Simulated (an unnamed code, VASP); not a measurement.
## Two plane-wave programs on RbBr3

```xyz
4
Lattice="-2.2586 2.2586 6.4370 2.2586 -2.2586 6.4370 2.2586 2.2586 -6.4370" Properties=species:S:1:pos:R:3 pbc="T T T"
Rb    0.0000    0.0000    0.0000
Br    0.0000    2.2586    3.2185
Br    2.2586    0.0000    3.2185
Br    0.0000    0.0000    6.4370
```

Alike in both runs: task single point; functional PBE; k mesh 14 × 14 × 14; occupations fermi-dirac, width 0.05 eV; no spin polarisation.

|  | VASP | unnamed code |
| --- | --- | --- |
| version | VASP 6.6.1 | unnamed code |
| potentials or method | VASP PAW PBE potentials, release 64 (Rb_sv, Br) | scalar-relativistic, plane waves, PAW |
| plane-wave cutoff (eV) | 500 | 420 |
| valence electrons in the cell | 30 | 30 |

|  | VASP | unnamed code | unnamed code less VASP |
| --- | --- | --- | --- |
| gap on the k mesh at the Fermi level (eV) | none | none | - |
| pressure (GPa) | 0.7 | 0.7 | -0.03 |
| traceless stress, the component that is largest in VASP (GPa) | 0.36 | 0.38 | +0.023 |

A gap of «none» marks a metal or a gap that the smearing closes. With one functional, cell and mesh, what is left measures potentials, basis and numerics.
